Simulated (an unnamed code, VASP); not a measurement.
## Two plane-wave programs on TaTe2H

```xyz
4
Lattice="-3.2620 3.2620 2.5548 3.2620 -3.2620 2.5548 3.2620 3.2620 -2.5548" Properties=species:S:1:pos:R:3 pbc="T T T"
Ta    0.0000    0.0000    1.0061
Te    0.0000    3.2620    2.2613
Te    3.2620    0.0000    2.2613
H     0.0000    0.0000    3.4773
```

Alike in both runs: task relaxation of cell and atoms; functional PBE; k mesh 4 × 4 × 4; occupations gaussian, width 0.1 eV; no spin polarisation.

|  | VASP | unnamed code |
| --- | --- | --- |
| version | VASP 6.6.1 | unnamed code |
| potentials or method | VASP PAW PBE potentials, release 64 (Ta_pv, Te, H), cutoff 600 eV | scalar-relativistic, plane waves, PAW |
| valence electrons in the cell | 24 | 46 |

The unnamed code gave:

* gap on the k mesh at the Fermi level, each at its own relaxed structure (eV): none
* relaxed volume (Å³/atom): 20.95
* relaxed cell length with the largest relative difference (Å): 4.868

Question: Estimate VASP's values.

Answer: gap on the k mesh at the Fermi level, each at its own relaxed structure (eV): none; relaxed volume (Å³/atom): 20.91; relaxed cell length with the largest relative difference (Å): 4.866.

A gap of «none» marks a metal or a gap that the smearing closes. VASP's potentials hold 24 valence electrons a cell and the unnamed code's 46, so a difference there can come from the potentials and not from the codes.

The k mesh is coarse, so the values compare programs but aren't converged. Neither program's run includes spin-orbit coupling. Noted on VASP's run: the volume moved by over 15 %.

Time and hardware:

- unnamed code: 18 s of wall time on 1 thread of an AMD EPYC 9R45 (Zen 5), started by `dft run input.yaml --threads 1 --pin off --max-ram 2560MiB --backend cpu --events-out ev --progress --plain --runs-dir out`.

Each run was timed once on a shared host, so it is rough. The unnamed code's time covers its whole relaxation, of 14 steps. The unnamed code was a development build. These times show the scale of the cost.
